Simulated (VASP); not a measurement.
Crystal: PbF2.

```
CELL_PARAMETERS angstrom
0.00000 3.08544 2.94581
3.08544 0.00000 2.94581
3.08544 3.08544 0.00000
ATOMIC_POSITIONS crystal
Pb 0.00000 0.00000 0.00000
F 0.25000 0.25000 0.25000
F 0.75000 0.75000 0.75000
```

This cell differs from its parent crystal: biaxial xy strain +4.7%.

Base run:

| Property | Result |
| --- | --- |
| Program | VASP 6.6.1 |
| Functional | r2SCAN |
| Potentials or basis | VASP PAW PBE potentials, release 64 (Pb_d, F) |
| Cutoff | 660 eV |
| k mesh | 8 × 8 × 8 |
| Occupations | gaussian, width 0.01 eV |
| Spin | no spin polarisation |

Its results: band gap on the k mesh 4.77 eV (least direct gap 5.03 eV); pressure -5.2 GPa.

Task: The run is repeated on the same cell with these changes: functional from r2SCAN to PBE; cutoff from 660 eV to 600 eV; occupations from gaussian, width 0.01 eV to fermi-dirac, width 0.02 eV. What comes out?

Result: Band gap on the k mesh 4.25 eV (least direct gap 4.50 eV); pressure -2.6 GPa.

Caveats: spin-orbit coupling is left out, which moves the levels of the heavy elements; the cell stands under tension (at least some runs); the PAW data sets were made with another functional, which shifts forces and pressure a little (at least some runs).

A k mesh can miss the band edges.

Wall-clock times with 3 atoms in the input: PBE single point, 33 s; r2SCAN single point, 2.3 min. They ran on one MPI rank of Intel Xeon 6975P-C (Granite Rapids). Launch command: `mpirun -np 1 vasp_std > vasp.out`. Each time covers all that its run computed. The hosts were shared with other jobs.
